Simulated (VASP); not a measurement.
# Na2BiPdCl6 (I4/mmm) in VASP: single point with PBE

Aim: the single point of Na2BiPdCl6 with PBE.

Program: VASP 6.6.1. These are calculated values, not measurements. Logs are shortened: lines on timing, memory, paths and dates and some standing lists are left out, and cuts for length are marked.

## (1) The cell of the first run

The typed cell holds 10 atoms: a = 6.712 Å, b = 6.712 Å, c = 6.713 Å, α = 60.00°, β = 60.00°, γ = 90.00°.

## (2) Single point, PBE

INCAR

```
ALGO = Normal ; EDIFF = 1E-6
ENCUT = 520 ; GGA = PE
ISIF = 2 ; ISMEAR = -1
LASPH = T ; LCHARG = F
LREAL = F ; LWAVE = F
NBANDS = 52 ; NELM = 80
PREC = Accurate ; SIGMA = 0.1
```

KPOINTS

```
k-points
0
Gamma
  6 6 6
```

POSCAR

```
Na2BiPdCl6
1.0
    0.0000000000      6.7124631488     -0.0000003232
    6.7124631488      0.0000000000     -0.0000003232
    3.3562313458      3.3562313458     -4.7475686234
Pd Bi Cl Na
1 1 6 2
Direct
    0.0000000000      0.0000000000      0.0000000000
    0.5000000000      0.5000000000      0.0000000000
    0.2403559684      0.2403559684      0.5192880632
    0.7596440316      0.7596440316      0.4807119368
    0.2402891633      0.2402891633      0.0000000000
    0.2402891633      0.7597108367      0.0000000000
    0.7597108367      0.7597108367      0.0000000000
    0.7597108367      0.2402891633      0.0000000000
    0.7500000000      0.2500000000      0.5000000000
    0.2500000000      0.7500000000      0.5000000000
```

Potentials or basis: VASP PAW PBE potentials, release 64 (Pd, Bi_d, Cl, Na_pv).

Run with:

```bash
$ cat potpaw_PBE.64/Pd/POTCAR potpaw_PBE.64/Bi_d/POTCAR potpaw_PBE.64/Cl/POTCAR potpaw_PBE.64/Na_pv/POTCAR > POTCAR
$ mpirun -np 1 vasp_std > vasp.out
```

OUTCAR:

```text
EDIFF = 1E-6
   ENCUT = 520
   GGA = PE
   ISIF = 2
   ISMEAR = -1
   LASPH = T
   LREAL = F
   NELM = 80
   PREC = Accurate

 ion  position               nearest neighbor table
   1  0.000  0.000  0.000-   6 2.28   8 2.28   7 2.28   5 2.28   3 2.28   4 2.28
   2  0.500  0.500  0.000-   3 2.47   4 2.47   8 2.47   6 2.47   5 2.47   7 2.47
   3  0.240  0.240  0.519-   1 2.28   2 2.47
   4  0.760  0.760  0.481-   1 2.28   2 2.47
   5  0.240  0.240  0.000-   1 2.28   2 2.47
   6  0.240  0.760  0.000-   1 2.28   2 2.47
   7  0.760  0.760  0.000-   1 2.28   2 2.47
   8  0.760  0.240  0.000-   1 2.28   2 2.47
   9  0.750  0.250  0.500-
  10  0.250  0.750  0.500-

  LATTYP: Found a body centered tetragonal cell.
 ALAT       =     6.7124631488
 C/A-ratio  =     1.4145532556

  Lattice vectors:

 A1 = (  -3.3562313458,   3.3562318030,   4.7475683002)
 A2 = (   3.3562318030,  -3.3562313458,   4.7475683002)
 A3 = (   3.3562313458,   3.3562313458,  -4.7475686234)

Analysis of symmetry for initial positions (statically):
=====================================================================
 Subroutine PRICEL returns:
 Original cell was already a primitive cell.

 Routine SETGRP: Setting up the symmetry group for a
 body centered tetragonal supercell.

 Subroutine GETGRP returns: Found 16 space group operations
 (whereof 16 operations were pure point group operations)
 out of a pool of 16 trial point group operations.

The static configuration has the point symmetry D_4h.

Analysis of symmetry for dynamics (positions and initial velocities):
=====================================================================
 Subroutine PRICEL returns:
 Original cell was already a primitive cell.

 Routine SETGRP: Setting up the symmetry group for a
 body centered tetragonal supercell.

 Subroutine GETGRP returns: Found 16 space group operations
 (whereof 16 operations were pure point group operations)
 out of a pool of 16 trial point group operations.

The dynamic configuration has the point symmetry D_4h.

 Subroutine INISYM returns: Found 16 space group operations
 (whereof 16 operations are pure point group operations),
 and found     1 'primitive' translations

----------------------------------------------------------------------------------------

                                     Primitive cell

  volume of cell :     213.9120

  direct lattice vectors                    reciprocal lattice vectors
     0.000000000  6.712463149 -0.000000323     0.000000005  0.148976614  0.105317066
     6.712463149  0.000000000 -0.000000323     0.148976614  0.000000005  0.105317066
     3.356231346  3.356231346 -4.747568623    -0.000000010 -0.000000010 -0.210634147

  length of vectors
     6.712463149  6.712463149  6.713269362     0.182443734  0.182443734  0.210634147

  position of ions in fractional coordinates (direct lattice)
     0.000000000  0.000000000  0.000000000
     0.500000000  0.500000000  0.000000000
     0.240355968  0.240355968  0.519288063
     0.759644032  0.759644032  0.480711937
     0.240289163  0.240289163  0.000000000
     0.240289163  0.759710837  0.000000000
     0.759710837  0.759710837  0.000000000
     0.759710837  0.240289163  0.000000000
     0.750000000  0.250000000  0.500000000
     0.250000000  0.750000000  0.500000000

  ion indices of the primitive-cell ions
   primitive index   ion index
                 1           1
                 2           2
                 3           3
                 4           4
                 5           5
                 6           6
                 7           7
                 8           8
                 9           9
                10          10

----------------------------------------------------------------------------------------

 KPOINTS: k-points

Automatic generation of k-mesh.
 Grid dimensions read from file:
 generate k-points for:    6    6    6

 Generating k-lattice:

  Cartesian coordinates                     Fractional coordinates (reciprocal lattice)
     0.000000001  0.024829436  0.017552844     0.166666667 -0.000000000 -0.000000000
     0.024829436  0.000000001  0.017552844    -0.000000000  0.166666667 -0.000000000
    -0.000000002 -0.000000002 -0.035105691    -0.000000000 -0.000000000  0.166666667

  Length of vectors
     0.030407289  0.030407289  0.035105691

  Shift w.r.t. Gamma in fractional coordinates (k-lattice)
     0.000000000  0.000000000  0.000000000

 Subroutine IBZKPT returns following result:
 ===========================================

 Found     30 irreducible k-points:

 Following reciprocal coordinates:
            Coordinates               Weight
  0.000000  0.000000  0.000000      1.000000
  0.166667 -0.000000  0.000000      8.000000
  0.333333 -0.000000  0.000000      8.000000
  0.500000  0.000000 -0.000000      4.000000
  0.166667  0.166667  0.000000      8.000000
  0.333333  0.166667  0.000000     16.000000
[... 16 lines left out ...]
 -0.333333 -0.333333  0.166667      4.000000
 -0.166667 -0.333333  0.166667     16.000000
 [... further k-points ...]
   k-points           NKPTS =     30   k-points in BZ     NKDIM =     30   number of bands    NBANDS=     52
   number of dos      NEDOS =    301   number of ions     NIONS =     10
   total plane-waves  NPLWV = 125000
   dimension x,y,z NGX =    50 NGY =   50 NGZ =   50
   dimension x,y,z NGXF=   100 NGYF=  100 NGZF=  100
   ions per type =               1   1   6   2
   NGX,Y,Z   is equivalent  to a cutoff of  12.38, 12.38, 12.38 a.u.
   NGXF,Y,Z  is equivalent  to a cutoff of  24.77, 24.77, 24.76 a.u.
 SYSTEM =  unknown system
   PREC   = accura    normal or accurate (medium, high low for compatibility)
   ISTART =      0    job   : 0-new  1-cont  2-samecut
   ICHARG =      2    charge: 1-file 2-atom 10-const
   ISPIN  =      1    spin polarized calculation?
   LNONCOLLINEAR =      F non collinear calculations
   LSORBIT =      F    spin-orbit coupling
   LASPH  =      T    aspherical Exc in radial PAW
   ENCUT  =  520.0 eV  38.22 Ry    6.18 a.u.  12.48 12.48 12.48*2*pi/ulx,y,z
   NELM   =     80;   NELMIN=  2; NELMDL= -5     # of ELM steps
   EDIFF  = 0.1E-05   stopping-criterion for ELM
   LREAL  =      F    real-space projection
   EDIFFG = 0.1E-04   stopping-criterion for IOM
   NSW    =      0    number of steps for IOM
   IBRION =     -1    ionic relax: 0-MD 1-quasi-New 2-CG
   NFREE  =      0    steps in history (QN), initial steepest desc. (CG)
   ISIF   =      2    stress and relaxation
   ISYM   =      2    0-nonsym 1-usesym 2-fastsym
   POTIM  = 0.5000    time-step for ionic-motion
   TEBEG  =    0.0;   TEEND  =   0.0 temperature during run
   PSTRESS=    0.0 pullay stress
   NELECT =      81.0000    total number of electrons
   NUPDOWN=      -1.0000    fix difference up-down
   EMIN   =  10.00;   EMAX   =-10.00  energy-range for DOS
   EFERMI =   0.00;   METHOD = LEGACY
   ISMEAR =    -1;   SIGMA  =   0.10  broadening in eV -4-tet -1-fermi 0-gaus
   EFERMI_NEDOS =   21; number of points for ismear=-14 and -15
   IALGO  =     38    algorithm
   IMIX   =      4    mixing-type and parameters
     AMIX     =   0.40;   BMIX     =  1.00
     AMIX_MAG =   1.60;   BMIX_MAG =  1.00
  volume/ion in A,a.u.               =      21.39       144.35
  Fermi-wavevector in a.u.,A,eV,Ry     =   1.184381  2.238156 19.085691  1.402759
  Thomas-Fermi vector in A             =   2.320597
   LORBIT       =      0    0 simple, 1 ext, 2 COOP (PROOUT), +10 PAW based schemes
   GGA     = PE    functional components
   LHFCALC =     F    Hartree Fock is set to
   AEXX    =    0.0000 exact exchange contribution
   IVDW    =     0    specifies the selected vdW correction
   LEPSILON=     F    determine dielectric tensor
   LRPA    =     F    only Hartree local field effects (RPA)
 non-spin polarized calculation
  energy-cutoff  :      520.00
  volume of cell :      213.91
 maximum number of plane-waves:      5793
 NGX is ok and might be reduce to    50

 number of electron      80.9999974 magnetization

 Free energy of the ion-electron system (eV)
  ---------------------------------------------------
  ext. energy  EPLUGINS =         0.00000000
  ---------------------------------------------------
  free energy    TOTEN  =       -29.01309097 eV

  energy without entropy =      -28.97092416  energy(sigma->0) =      -28.99200756

 E-fermi :   5.7654     XC(G=0):  -9.1306

 val. band max:        5.7014618686   @ k =  -0.3333   0.3333   0.0000
 cond. band min:       5.7953201834   @ k =  -0.1667  -0.1667   0.1667
 fundamental gap:      0.0938583148
 Fermi energy:         5.7653739265

 k-point     1 :       0.0000    0.0000    0.0000
  band No.  band energies     occupation
      1     -20.1710      2.00000
      2     -20.1710      2.00000
      3     -20.1710      2.00000
      4     -20.1701      2.00000
      5     -20.1701      2.00000
      6     -20.1701      2.00000
[... 44 lines left out ...]
     51      11.5590      0.00000
     52      12.9632      0.00000

 k-point     2 :       0.1667   -0.0000    0.0000
  band No.  band energies     occupation
      1     -20.1710      2.00000
      2     -20.1710      2.00000
      3     -20.1710      2.00000
      4     -20.1702      2.00000
      5     -20.1702      2.00000
      6     -20.1701      2.00000
[... 44 lines left out ...]
     51      11.6126      0.00000
     52      11.6130      0.00000
[... 1153 lines left out ...]
     51      11.1669      0.00000
     52      11.2902      0.00000

 k-point    24 :      -0.1667   -0.3333    0.1667
  band No.  band energies     occupation
      1     -20.1714      2.00000
      2     -20.1714      2.00000
      3     -20.1706      2.00000
      4     -20.1706      2.00000
      5     -20.1700      2.00000
      6     -20.1700      2.00000
[... 44 lines left out ...]
     51      11.3677      0.00000
     52      11.4156      0.00000

 [... further k-points ...]

------------------------ aborting loop because EDIFF is reached ----------------------------------------

  FORCE on cell =-STRESS in cart. coord.  units (eV):
  Direction    XX          YY          ZZ          XY          YZ          ZX
  --------------------------------------------------------------------------------------
  -------------------------------------------------------------------------------------
  Total       26.7179694     26.7179694     26.6848108      0.0000000     -0.0000000     -0.0000000
  in kB      200.1146945    200.1146945    199.8663403      0.0000000     -0.0000000     -0.0000000
  external PRESSURE =     200.0319098 kB  Pullay stress =       0.0000000 kB

 VOLUME and BASIS-vectors are now :
 -----------------------------------------------------------------------------
  energy-cutoff  :      520.00
  volume of cell :      213.91
      direct lattice vectors                 reciprocal lattice vectors
     0.000000000  6.712463149 -0.000000323     0.000000005  0.148976614  0.105317066
     6.712463149  0.000000000 -0.000000323     0.148976614  0.000000005  0.105317066
     3.356231346  3.356231346 -4.747568623    -0.000000010 -0.000000010 -0.210634147

 POSITION                                       TOTAL-FORCE (eV/Angst)
 -----------------------------------------------------------------------------------
      0.00000      0.00000      0.00000         0.000000     -0.000000      0.000000
      3.35623      3.35623     -0.00000         0.000000     -0.000000      0.000000
      3.35623      3.35623     -2.46536        -0.000000     -0.000000     -0.004407
      6.71246      6.71246     -2.28221         0.000000      0.000000      0.004407
      1.61293      1.61293     -0.00000         0.004541      0.004541     -0.000000
      5.09953      1.61293     -0.00000        -0.004541      0.004541      0.000000
      5.09953      5.09953     -0.00000        -0.004541     -0.004541      0.000000
      1.61293      5.09953     -0.00000         0.004541     -0.004541     -0.000000
      3.35623      6.71246     -2.37378        -0.000000     -0.000000     -0.000000
      6.71246      3.35623     -2.37378        -0.000000     -0.000000      0.000000
 -----------------------------------------------------------------------------------
    total drift:                                0.000000      0.000000     -0.000000

  FREE ENERGIE OF THE ION-ELECTRON SYSTEM (eV)
  ---------------------------------------------------
  free  energy   TOTEN  =       -29.0130909690 eV

  energy  without entropy=      -28.9709241583  energy(sigma->0) =      -28.99200756
```

Wall time 4.2 min (1 thread of Intel Xeon Platinum 8488C (Sapphire Rapids), shared host); peak memory 0.53 GiB.

Results:

```
Free energy            : -29.0131 eV
Pressure               : 20.0 GPa
Largest force          : 0.006 eV/Å
Band gap on the k mesh : zero (an odd number of electrons rules out a gap without spin polarisation)
```

Forces on the atoms (eV/Å):
```
Pd   0.000  0.000  0.000
Bi   0.000  0.000  0.000
Cl   0.000  0.000 -0.004
Cl   0.000  0.000  0.004
Cl   0.005  0.005  0.000
Cl  -0.005  0.005  0.000
Cl  -0.005 -0.005  0.000
Cl   0.005 -0.005  0.000
Na   0.000  0.000  0.000
Na   0.000  0.000  0.000
```

Levels at points of the mesh, in eV from the Fermi level:
| k point | band 38 | band 39 | band 40 | band 41 | band 42 | band 43 |
| --- | --- | --- | --- | --- | --- | --- |
| (0.00, 0.00, 0.00) | -2.76 | -2.76 | 0.16 | 0.16 | 0.74 | 1.39 |
| (0.50, 0.00, 0.00) | -2.48 | -2.48 | -1.28 | -1.28 | 1.58 | 2.49 |
| (0.50, 0.50, 0.00) | -2.11 | -2.11 | 0.15 | 1.39 | 2.76 | 2.83 |
| (0.00, 0.00, 0.50) | -2.11 | -2.11 | 0.16 | 1.38 | 2.76 | 2.83 |

Caveat: the cell stands under pressure; spin-orbit coupling is left out, which moves the levels of the heavy elements; an odd number of electrons without spin polarisation forces a metal; a magnetic or distorted state may lie lower.

The gap in the log of VASP goes by the Fermi energy; the results here count the filled bands.